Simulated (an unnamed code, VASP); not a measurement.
Al3Ru2 in VASP and in the unnamed code

The input INCAR:

```
ALGO     = Fast           # electronic algorithm
EDIFF    = 1E-6           # SCF threshold, eV
ENCUT    = 520            # plane-wave cutoff, eV
GGA      = PE             # functional
ISIF     = 2              # what is computed and relaxed
ISMEAR   = 0              # smearing method
LASPH    = T              # aspherical terms in the spheres
LCHARG   = F              # write CHGCAR
LREAL    = F              # projectors in reciprocal space
LWAVE    = F              # write WAVECAR
NBANDS   = 48             # bands
NELM     = 80             # most SCF steps
PREC     = Accurate       # precision mode
SIGMA    = 0.1            # smearing width, eV
```

File KPOINTS:

```
k-points
0
Gamma
  3 3 6
```

The input POSCAR:

```
Al3Ru2
1.0
    7.1044020700      0.0000000000      0.0000000000
   -3.5522010300      6.1525926700      0.0000000000
    0.0000000000      0.0000000000      3.5463370700
Al Ru
6 4
Direct
    0.3847000000      0.0915000000      0.2500000000
    0.2932000000      0.3847000000      0.7500000000
    0.9085000000      0.2932000000      0.2500000000
    0.6153000000      0.9085000000      0.7500000000
    0.7068000000      0.6153000000      0.2500000000
    0.0915000000      0.7068000000      0.7500000000
    0.0000000000      0.0000000000      0.0000000000
    0.0000000000      0.0000000000      0.5000000000
    0.3333333300      0.6666666700      0.2500000000
    0.6666666700      0.3333333300      0.7500000000
```

Input for the unnamed code:

```yaml
crystal:
  lattice:
    - [7.10440207, 0.0, 0.0]
    - [-3.55220103, 6.15259267, 0.0]
    - [0.0, 0.0, 3.54633707]
  atoms:
    - { symbol: Al, position: [0.3847, 0.0915, 0.25] }
    - { symbol: Al, position: [0.2932, 0.3847, 0.75] }
    - { symbol: Al, position: [0.9085, 0.2932, 0.25] }
    - { symbol: Al, position: [0.6153, 0.9085, 0.75] }
    - { symbol: Al, position: [0.7068, 0.6153, 0.25] }
    - { symbol: Al, position: [0.0915, 0.7068, 0.75] }
    - { symbol: Ru, position: [0.0, 0.0, 0.0] }
    - { symbol: Ru, position: [0.0, 0.0, 0.5] }
    - { symbol: Ru, position: [0.33333333, 0.66666667, 0.25] }
    - { symbol: Ru, position: [0.66666667, 0.33333333, 0.75] }
basis:
  ecutwfc: 420
kpoints:
  mp_grid: { grid: [3, 3, 6] }
hamiltonian:
  xc: pbe
scf:
  occupations: { method: gaussian, width: 0.1 }
  lower_state_search: "off"
output:
  forces: true
  stress: true
  eigenvalues: true
```

Change from the starting cell: species swapped into the Er3Ru2 type (P6_3/m, No. 176).

Alike in both runs: task single point; functional PBE; k mesh 3 × 3 × 6; occupations gaussian, width 0.1 eV; no spin polarisation.

```csv
,VASP,unnamed code
version,VASP 6.6.1,unnamed code
potentials or method,"VASP PAW PBE potentials, release 64 (Al, Ru_pv), cutoff 520 eV","scalar-relativistic, plane waves, PAW"
valence electrons in the cell,74,82
```

|  | VASP | unnamed code | unnamed code less VASP |
| --- | --- | --- | --- |
| gap on the k mesh at the Fermi level (eV) | none | none | - |
| rms of the force components (eV/Å) | 0.608 | 0.618 | +0.0100 |

Atom by atom the forces differ by 0.014 eV/Å (rms over components). A gap of «none» marks a metal or a gap that the smearing closes. The functional is the same, so the differences come from potentials, cutoffs and numerics. VASP's potentials hold 74 valence electrons a cell and the unnamed code's 82, so a difference there can come from the potentials and not from the codes.

Cost of the runs:

- unnamed code: 13 s of wall time on 1 thread of an Intel Xeon at 2.5 GHz (Skylake/Cascade Lake), started by `dft run input.yaml --threads 1 --pin off --max-ram 2560MiB --backend cpu --events-out ev --progress --plain --runs-dir out`.

Each time is that of a single run on a host shared with other jobs, which can slow it. A time includes anything else that the run computed. The unnamed code was a development build.
